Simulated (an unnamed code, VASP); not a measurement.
Ba: VASP beside the unnamed code

INCAR

```
ALGO = Normal ; DIPOL = 0.5 0.5 0.500
EDIFF = 1E-6 ; ENCUT = 520
GGA = PE ; IDIPOL = 3
ISIF = 2 ; ISMEAR = -1
LASPH = T ; LCHARG = F
LDIPOL = T ; LREAL = F
LWAVE = F ; NBANDS = 28
NELM = 60 ; PREC = Accurate
SIGMA = 0.05
```

The input KPOINTS:

```
k-points
0
Gamma
  9 9 1
```

POSCAR

```
Ba
1.0
    4.3517731883      0.0000000000      0.0000000000
   -1.4505910628      4.1028911088      0.0000000000
    0.0000000000      0.0000000000     21.5050000000
Ba
4
Direct
    0.2500000000      0.2500000000      0.2557554166
    0.7500000000      0.7500000000      0.4169394852
    0.2500000000      0.2500000000      0.5830608006
    0.7500000000      0.7500000000      0.7442445834
```

Input for the unnamed code:

```yaml
crystal:
  lattice:
    - [4.3517731883, 0.0, 0.0]
    - [-1.4505910628, 4.1028911088, 0.0]
    - [0.0, 0.0, 21.505]
  atoms:
    - { symbol: Ba, position: [0.25, 0.25, 0.2557554166] }
    - { symbol: Ba, position: [0.75, 0.75, 0.4169394852] }
    - { symbol: Ba, position: [0.25, 0.25, 0.5830608006] }
    - { symbol: Ba, position: [0.75, 0.75, 0.7442445834] }
kpoints:
  mp_grid: { grid: [9, 9, 1] }
scf:
  occupations: { method: fermi_dirac, width: 0.05 }
hamiltonian:
  xc: pbe
  pseudopotentials: { kind: all_electron, lapw: { basis_error: 0.001 } }
output:
  forces: true
  stress: true
  eigenvalues: true
efield:
  axis: 3
  amplitude: 0
  dipole_correction: true
```

Alike in both runs: task single point; functional PBE; k mesh 9 × 9 × 1; occupations fermi-dirac, width 0.05 eV; no spin polarisation.

|  | VASP | unnamed code |
| --- | --- | --- |
| version | VASP 6.6.1 | unnamed code |
| potentials or method | VASP PAW PBE potentials, release 64 (Ba_sv), cutoff 520 eV | all-electron LAPW, scalar-relativistic |

|  | VASP | unnamed code | unnamed code less VASP |
| --- | --- | --- | --- |
| rms of the force components (eV/Å) | 0.004 | 0.001 | -0.0028 |

Atom by atom the forces differ by 0.003 eV/Å (rms over components). The unnamed code ran all-electron here, and VASP with PAW potentials. The unnamed code's warnings: vacuum density over bound.

Spin-orbit coupling is off throughout.

Run times:

|  | VASP | unnamed code |
| --- | --- | --- |
| wall time | not given | 27 s |
| run on | 1 core | 2 threads |
| processor | AMD EPYC 9R45 (Zen 5) | Arm Neoverse V1 |
| launch command | `mpirun -np 1 vasp_std > vasp.out` | `dft run input.yaml --threads 2 --pin off --max-ram 4096MiB --backend cpu --events-out ev --progress --plain --runs-dir out` |

Each run was timed once on a shared host, so it is rough. A time includes anything else that the run computed. The unnamed code was a development build.
